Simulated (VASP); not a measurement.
# SiC: relaxation of cell and atoms with LDA

Crystal: SiC.

```
Si C
1.0
     0.00000    2.17700    2.17700
     2.17700    0.00000    2.17700
     2.17700    2.17700    0.00000
Si C
1 1
Direct
  0.75000 0.75000 0.75000
  0.00000 0.00000 0.00000
```

```
Program                : VASP 6.6.1
Task                   : relaxation of cell and atoms
Functional             : LDA
Potentials or basis    : VASP PAW LDA potentials, release 64 (Si, C)
Cutoff                 : 600 eV
k mesh                 : 8 × 8 × 8
Occupations            : gaussian, width 0.02 eV
Spin                   : no spin polarisation
Dipole correction      : no
Further INCAR settings : ALGO = Normal; EDIFF = 1e-07; IBRION = 2; EDIFFG = -0.002; NSW = 100; ISIF = 3
```

The relaxed volume is 10.15 Å³/atom and the relaxed cell is a = 3.062 Å, b = 3.062 Å, c = 3.062 Å, α = 60.00°, β = 60.00°, γ = 60.00°. The space group after relaxing (to 0.1 Å) is F-43m (No. 216). The energy gained by relaxing is 1.9 meV/atom, the ionic steps are 3 and the pressure after relaxing is 0.0 GPa. The band gap on the k mesh is 1.29 eV (least direct gap 4.52 eV).

Step by step:
| step | energy change (eV) | largest force (eV/Å) | pressure (GPa) | volume (Å³) |
| --- | --- | --- | --- | --- |
| 1 | 0.0000 | 0.0000 | -3.59 | 20.63 |
| 2 | 0.0007 | 0.0000 | 4.12 | 19.95 |
| 3 | -0.0038 | 0.0000 | -0.01 | 20.30 |

Final structure:
```
CELL_PARAMETERS angstrom
0.00000 2.16530 2.16530
2.16530 0.00000 2.16530
2.16530 2.16530 0.00000
ATOMIC_POSITIONS crystal
Si 0.75000 0.75000 0.75000
C 0.00000 0.00000 0.00000
```

Levels at points of the mesh, in eV from the valence-band top:
| k point | band 2 | band 3 | band 4 | band 5 | band 6 | band 7 |
| --- | --- | --- | --- | --- | --- | --- |
| (0.00, 0.00, 0.00) | 0.00 | 0.00 | 0.00 | 6.51 | 7.32 | 7.32 |
| (0.50, 0.00, 0.00) | -8.66 | -1.06 | -1.06 | 5.56 | 7.21 | 7.21 |
| (0.50, 0.50, 0.00) | -7.87 | -3.23 | -3.23 | 1.29 | 4.26 | 14.05 |

Run time: 11 s on 1 thread of Intel Xeon 8481C, with other jobs on the host, peak memory 0.14 GiB.

A k mesh can miss the band edges.
